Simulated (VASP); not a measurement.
# LiCdSbS4 (Ama2) in VASP: relaxation of the atoms with PBE

Aim: the relaxation of the atoms of LiCdSbS4 with PBE.

Program: VASP 6.6.1. These are calculated values, not measurements. Logs are shortened: lines on timing, memory, paths and dates and some standing lists are left out, and cuts for length are marked.

**1. The cell of the first run**

The structure is orthorhombic, space group Ama2 (No. 40). Conventional cell: a = 10.202 Å, b = 10.076 Å, c = 6.320 Å, α = 90.00°, β = 90.00°, γ = 90.00°. Within 3.9 Å of Li (site symmetry 2) lie 8 S at 3.00 to 3.14 Å and 2 Sb at 3.82 Å. Within 3.2 Å of Cd (site symmetry m) lie 4 S at 2.43 to 2.63 Å and 1 Sb at 3.09 Å. Sb (site symmetry m) has 4 S at 2.09 to 2.12 Å within 2.8 Å. Within 2.8 Å of S (site symmetry 1) lie 1 Sb at 2.12 Å and 1 Cd at 2.57 Å. S (site symmetry m) has 1 Sb at 2.12 Å and 1 Cd at 2.43 Å within 2.8 Å. Within 2.8 Å of S (site symmetry m) lie 1 Sb at 2.09 Å and 1 Cd at 2.63 Å.

**2. Relaxation of the atoms, PBE**

The input, INCAR:

```
PREC     = Accurate       # precision mode
ENCUT    = 520            # plane-wave cutoff, eV
EDIFF    = 1E-7           # SCF threshold, eV
ISMEAR   = -1             # smearing method
SIGMA    = 0.1            # smearing width, eV
LREAL    = False          # projectors in reciprocal space
LASPH    = True           # aspherical terms in the spheres
NELM     = 80             # most SCF steps
ALGO     = Normal         # electronic algorithm
ISIF     = 2              # what is computed and relaxed
LWAVE    = False          # write WAVECAR
LCHARG   = False          # write CHGCAR
GGA      = PE             # functional
IBRION   = 2              # ionic algorithm
NSW      = 80             # ionic steps
EDIFFG   = -0.01          # ionic threshold
KPAR     = 4
```

The input, KPOINTS:

```
regular mesh
0
Gamma
  3 5 5
```

The input, POSCAR:

```
LiCdSbS4
1.0
  -10.2020870000      0.0000000000      0.0000000000
    0.0000000000     -5.0380380000      3.1601660000
    0.0000000000      5.0380380000      3.1601660000
Li Cd Sb S
2 2 2 8
Direct
    0.0000000000      0.0000000000      0.0000000000
    0.5000000000      0.0000000000      0.0000000000
    0.2500000000      0.6121100000      0.2738300000
    0.7500000000      0.2738300000      0.6121100000
    0.2500000000      0.2701000000      0.7057000000
    0.7500000000      0.7057000000      0.2701000000
    0.5834000000      0.9133000000      0.4641000000
    0.4166000000      0.4641000000      0.9133000000
    0.9166000000      0.9133000000      0.4641000000
    0.0834000000      0.4641000000      0.9133000000
    0.2500000000      0.9147000000      0.7091000000
    0.7500000000      0.7091000000      0.9147000000
    0.2500000000      0.1958000000      0.3282000000
    0.7500000000      0.3282000000      0.1958000000
```

Potentials or basis: VASP PAW PBE potentials, release 64 (Li_sv, Cd, Sb, S).

Launch:

```console
$ cat potpaw_PBE.64/Li_sv/POTCAR potpaw_PBE.64/Cd/POTCAR potpaw_PBE.64/Sb/POTCAR potpaw_PBE.64/S/POTCAR > POTCAR
$ mpirun -np 4 vasp_std > vasp.out
```

OUTCAR:

```text
PREC = Accurate
   ENCUT = 520
   EDIFF = 1E-7
   ISMEAR = -1
   LREAL = False
   LASPH = True
   NELM = 80
   ISIF = 2
   GGA = PE
   IBRION = 2
   NSW = 80
   EDIFFG = -0.01

 ion  position               nearest neighbor table
   1  0.000  0.000  0.000-
   2  0.500  0.000  0.000-
   3  0.250  0.612  0.274-  11 2.43  10 2.57   8 2.57  13 2.63   5 3.09   5 3.63
   4  0.750  0.274  0.612-  12 2.43   9 2.57   7 2.57  14 2.63   6 3.09   6 3.63
   5  0.250  0.270  0.706-  13 2.09  10 2.12   8 2.12  11 2.12   3 3.09   3 3.63
   6  0.750  0.706  0.270-  14 2.09   9 2.12   7 2.12  12 2.12   4 3.09   4 3.63
   7  0.583  0.913  0.464-   6 2.12   4 2.57
   8  0.417  0.464  0.913-   5 2.12   3 2.57
   9  0.917  0.913  0.464-   6 2.12   4 2.57
  10  0.083  0.464  0.913-   5 2.12   3 2.57
  11  0.250  0.915  0.709-   5 2.12   3 2.43
  12  0.750  0.709  0.915-   6 2.12   4 2.43
  13  0.250  0.196  0.328-   5 2.09   3 2.63
  14  0.750  0.328  0.196-   6 2.09   4 2.63

  LATTYP: Found a base centered orthorhombic cell.
 ALAT       =     6.3203320000
 B/A-ratio  =     1.5942320752
 C/A-ratio  =     1.6141694772

  Lattice vectors:

 A1 = (   0.0000000000,  -5.0380380000,   3.1601660000)
 A2 = (   0.0000000000,   5.0380380000,   3.1601660000)
 A3 = ( -10.2020870000,   0.0000000000,   0.0000000000)

Analysis of symmetry for initial positions (statically):
=====================================================================
 Subroutine PRICEL returns:
 Original cell was already a primitive cell.

 Routine SETGRP: Setting up the symmetry group for a
 base centered orthorhombic supercell.

 Subroutine GETGRP returns: Found  4 space group operations
 (whereof  2 operations were pure point group operations)
 out of a pool of  8 trial point group operations.

The static configuration has the point symmetry C_2 .
 The point group associated with its full space group is C_2v.

Analysis of symmetry for dynamics (positions and initial velocities):
=====================================================================
 Subroutine PRICEL returns:
 Original cell was already a primitive cell.

 Routine SETGRP: Setting up the symmetry group for a
 base centered orthorhombic supercell.

 Subroutine GETGRP returns: Found  4 space group operations
 (whereof  2 operations were pure point group operations)
 out of a pool of  8 trial point group operations.

The dynamic configuration has the point symmetry C_2 .
 The point group associated with its full space group is C_2v.

[... 115 lines left out ...]
   EDIFF  = 0.1E-06   stopping-criterion for ELM
   LREAL  =      F    real-space projection
   EDIFFG = -.1E-01   stopping-criterion for IOM
   NSW    =     80    number of steps for IOM
   IBRION =      2    ionic relax: 0-MD 1-quasi-New 2-CG
   NFREE  =      1    steps in history (QN), initial steepest desc. (CG)
   ISIF   =      2    stress and relaxation
   ISYM   =      2    0-nonsym 1-usesym 2-fastsym
   POTIM  = 0.5000    time-step for ionic-motion
   TEBEG  =    0.0;   TEEND  =   0.0 temperature during run
   PSTRESS=    0.0 pullay stress
   NELECT =      88.0000    total number of electrons
   NUPDOWN=      -1.0000    fix difference up-down
   EMIN   =  10.00;   EMAX   =-10.00  energy-range for DOS
   EFERMI =   0.00;   METHOD = LEGACY
   ISMEAR =    -1;   SIGMA  =   0.10  broadening in eV -4-tet -1-fermi 0-gaus
   EFERMI_NEDOS =   21; number of points for ismear=-14 and -15
   IALGO  =     38    algorithm
   IMIX   =      4    mixing-type and parameters
     AMIX     =   0.40;   BMIX     =  1.00
     AMIX_MAG =   1.60;   BMIX_MAG =  1.00
  volume/ion in A,a.u.               =      23.20       156.59
  Fermi-wavevector in a.u.,A,eV,Ry     =   1.059267  2.001725 15.266382  1.122047
  Thomas-Fermi vector in A             =   2.194607
   LORBIT       =      0    0 simple, 1 ext, 2 COOP (PROOUT), +10 PAW based schemes
   GGA     = PE    functional components
   LHFCALC =     F    Hartree Fock is set to
   AEXX    =    0.0000 exact exchange contribution
   IVDW    =     0    specifies the selected vdW correction
   LEPSILON=     F    determine dielectric tensor
   LRPA    =     F    only Hartree local field effects (RPA)
 conjugate gradient relaxation of ions
 non-spin polarized calculation
  energy-cutoff  :      520.00
  volume of cell :      324.86
 maximum number of plane-waves:      8784
 NGX is ok and might be reduce to    80

--------------------------------------- Ionic step        1  -------------------------------------------

 number of electron      87.9999981 magnetization

 Free energy of the ion-electron system (eV)
  ---------------------------------------------------
  ext. energy  EPLUGINS =         0.00000000
  ---------------------------------------------------
  free energy    TOTEN  =       -46.73473493 eV

  energy without entropy =      -46.73473450  energy(sigma->0) =      -46.73473472

------------------------ aborting loop because EDIFF is reached ----------------------------------------

  FORCE on cell =-STRESS in cart. coord.  units (eV):
  Direction    XX          YY          ZZ          XY          YZ          ZX
  --------------------------------------------------------------------------------------
  -------------------------------------------------------------------------------------
  Total       33.1486188     37.6172351     46.1371619      0.0000000      0.0000000      0.0000000
  in kB      163.4879191    185.5269906    227.5469950      0.0000000      0.0000000      0.0000000
  external PRESSURE =     192.1873016 kB  Pullay stress =       0.0000000 kB
[... 125 lines left out ...]
  FREE ENERGIE OF THE ION-ELECTRON SYSTEM (eV)
  ---------------------------------------------------
  free  energy   TOTEN  =       -51.8722613154 eV

  energy  without entropy=      -51.8721042314  energy(sigma->0) =      -51.87218277

[... ionic steps 4 to 62 ...]

--------------------------------------- Ionic step       63  -------------------------------------------

 number of electron      87.9999999 magnetization

------------------------ aborting loop because EDIFF is reached ----------------------------------------
[... 91 lines left out ...]
--------------------------------------- Ionic step       65  -------------------------------------------

 number of electron      87.9999999 magnetization

 Free energy of the ion-electron system (eV)
  ---------------------------------------------------
  ext. energy  EPLUGINS =         0.00000000
  ---------------------------------------------------
  free energy    TOTEN  =       -52.28171722 eV

  energy without entropy =      -52.28156319  energy(sigma->0) =      -52.28164021

 E-fermi :   3.5316     XC(G=0):  -8.8994

 val. band max:        2.6093253808   @ k =   0.0000  -0.4000   0.4000
 cond. band min:       4.4285691589   @ k =   0.0000   0.0000   0.0000
 fundamental gap:      1.8192437781
 Fermi energy:         3.5315553817

 k-point     1 :       0.0000    0.0000    0.0000
  band No.  band energies     occupation
      1     -42.5117      2.00000
      2     -42.5116      2.00000
      3     -11.1623      2.00000
      4     -10.9319      2.00000
      5      -9.1854      2.00000
      6      -9.1233      2.00000
[... 1020 lines left out ...]
  FREE ENERGIE OF THE ION-ELECTRON SYSTEM (eV)
  ---------------------------------------------------
  free  energy   TOTEN  =       -52.2817172243 eV

  energy  without entropy=      -52.2815631880  energy(sigma->0) =      -52.28164021

 reached required accuracy - stopping structural energy minimisation
```

CONTCAR:

```text
LiCdSbS4
   1.00000000000000
   -10.2020870000000006    0.0000000000000000    0.0000000000000000
     0.0000000000000000   -5.0380380000000002    3.1601659999999998
     0.0000000000000000    5.0380380000000002    3.1601659999999998
  Li              Cd              Sb              S
     2     2     2     8
Direct
     0.0000000000000000    0.9025922022345274    0.9025922022345274
[... 18 lines left out ...]
  0.00000000E+00  0.00000000E+00  0.00000000E+00
  0.00000000E+00  0.00000000E+00  0.00000000E+00
  0.00000000E+00  0.00000000E+00  0.00000000E+00
  0.00000000E+00  0.00000000E+00  0.00000000E+00
  0.00000000E+00  0.00000000E+00  0.00000000E+00
  0.00000000E+00  0.00000000E+00  0.00000000E+00
  0.00000000E+00  0.00000000E+00  0.00000000E+00
  0.00000000E+00  0.00000000E+00  0.00000000E+00
  0.00000000E+00  0.00000000E+00  0.00000000E+00
  0.00000000E+00  0.00000000E+00  0.00000000E+00
```

It took 83 min on 4 MPI ranks of Intel Xeon Platinum 8259CL at 2.50GHz (Skylake/Cascade Lake), shared host; peak memory 0.66 GiB.

Results:

```
Free energy                  : -52.2817 eV
Energy gained by relaxing    : 396.2 meV/atom
Ionic steps                  : 65
Largest force after relaxing : 0.006 eV/Å
Band gap on the k mesh       : 1.82 eV (least direct gap 1.84 eV)
```

Forces on the atoms (eV/Å):
```
Li   0.000  0.000  0.004
Li   0.000  0.000  0.004
Cd   0.000  0.002 -0.003
Cd   0.000 -0.002 -0.003
Sb   0.000  0.001  0.002
Sb   0.000 -0.001  0.002
S   -0.001 -0.002 -0.001
S    0.001  0.002 -0.001
S    0.001 -0.002 -0.001
S   -0.001  0.002 -0.001
S    0.000 -0.001  0.003
S    0.000  0.001  0.003
S    0.000 -0.004 -0.005
S    0.000  0.004 -0.005
```

The path:
| step | energy change (eV) | largest force (eV/Å) | pressure (GPa) |
| --- | --- | --- | --- |
| 1 | 0.0000 | 6.8873 | 19.22 |
| 3 | -5.1375 | 0.8594 | 3.66 |
| 5 | -5.2605 | 0.5297 | 2.94 |
| 7 | -5.3358 | 0.3434 | 2.53 |
| 9 | -5.3718 | 0.1388 | 2.30 |
| 11 | -5.3770 | 0.1350 | 2.35 |
| 13 | -5.3818 | 0.1834 | 2.42 |
| 15 | -5.4073 | 0.1470 | 2.54 |
| 17 | -5.4031 | 0.4405 | 3.14 |
| 19 | -5.4398 | 0.2631 | 2.75 |
| 21 | -5.4629 | 0.2540 | 2.42 |
| 23 | -5.4789 | 0.2208 | 2.55 |
| 25 | -5.4983 | 0.3133 | 2.80 |
| 27 | -5.5137 | 0.2344 | 2.96 |
| 29 | -5.5253 | 0.2323 | 3.03 |
| 31 | -5.5377 | 0.0989 | 2.98 |
| 33 | -5.5421 | 0.0840 | 2.98 |
| 35 | -5.5437 | 0.0454 | 2.99 |
| 37 | -5.5448 | 0.0329 | 3.03 |
| 39 | -5.5452 | 0.0359 | 3.07 |
| 41 | -5.5455 | 0.0374 | 3.08 |
| 43 | -5.5458 | 0.0212 | 3.08 |
| 45 | -5.5459 | 0.0228 | 3.08 |
| 47 | -5.5462 | 0.0246 | 3.11 |
| 49 | -5.5463 | 0.0331 | 3.13 |
| 51 | -5.5464 | 0.0204 | 3.12 |
| 53 | -5.5465 | 0.0152 | 3.10 |
| 55 | -5.5466 | 0.0220 | 3.09 |
| 57 | -5.5468 | 0.0286 | 3.09 |
| 59 | -5.5469 | 0.0145 | 3.09 |
| 61 | -5.5469 | 0.0145 | 3.09 |
| 63 | -5.5470 | 0.0144 | 3.09 |
| 65 | -5.5470 | 0.0063 | 3.09 |

Final structure:
```
Li Cd Sb S
1.0
   -10.20209    0.00000    0.00000
     0.00000   -5.03804    3.16017
     0.00000    5.03804    3.16017
Li Cd Sb S
2 2 2 8
Cartesian
  0.0000 0.0000 5.7047
  -5.1010 0.0000 5.7047
  -2.5505 -1.7606 2.9128
  -7.6516 1.7606 2.9128
  -2.5505 2.0173 3.1594
  -7.6516 -2.0173 3.1594
  -5.7902 -2.1598 4.6310
  -4.4119 2.1598 4.6310
  -9.5129 -2.1598 4.6310
  -0.6891 2.1598 4.6310
  -2.5505 -0.8876 5.2241
  -7.6516 0.8876 5.2241
  -2.5505 0.4636 1.4338
  -7.6516 -0.4636 1.4338
```

Caveat: the cutoff is under 1.25 times the usual one of these potentials, so pressure, stress and relaxed cells hold a basis-set (Pulay) error; spin-orbit coupling is left out, which moves the levels of the heavy elements.
